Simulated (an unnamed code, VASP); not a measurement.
**Two plane-wave programs on W2AuN3**

```xyz
6
Lattice="3.8522 0.0000 0.0000 0.0000 4.1898 3.4758 0.0000 -4.1898 3.4758" Properties=species:S:1:pos:R:3 pbc="T T T"
W     1.9261    0.0000    1.9492
W     0.0000    0.0000    3.9798
Au    1.9261    0.0000    6.1695
N     1.9261   -2.7422    4.3182
N     1.9261    2.7422    4.3182
N     1.9261    0.0000    4.0796
```

Alike in both runs: functional PBE; k mesh 3 × 3 × 3; occupations gaussian, width 0.15 eV; no spin polarisation.

The unnamed code relaxed the structure, and its values are those at the end. VASP's run is a single point on that final structure, the one shown.

|  | VASP | unnamed code |
| --- | --- | --- |
| version | VASP 6.6.1 | unnamed code |
| potentials or method | VASP PAW PBE potentials, release 64 (W_sv, Au_sv_GW, N) | scalar-relativistic, plane waves, PAW |
| plane-wave cutoff (eV) | 700 | 420 |
| valence electrons in the cell | 62 | 62 |

```csv
,VASP,unnamed code,unnamed code less VASP
gap on the k mesh at the Fermi level (eV),none,none,-
pressure (GPa),0.4,-0.1,-0.51
rms of the force components (eV/Å),0.061,0.023,-0.0387
```

A gap of «none» marks a metal or a gap that the smearing closes. With one functional, cell and mesh, what is left measures potentials, basis and numerics.

The k mesh is coarse, so the values compare programs but aren't converged. Neither program's run includes spin-orbit coupling.

Time and hardware:

- unnamed code: 73 s of wall time on 1 thread of an Arm Neoverse V1, started by `dft run input.yaml --threads 1 --pin off --max-ram 2560MiB --backend cpu --events-out ev --progress --plain --runs-dir out`.

Each time is that of a single run on a shared host, so it is rough. The unnamed code's time covers its whole relaxation, of 16 steps. The unnamed code was a development build. These times show the scale of the cost.
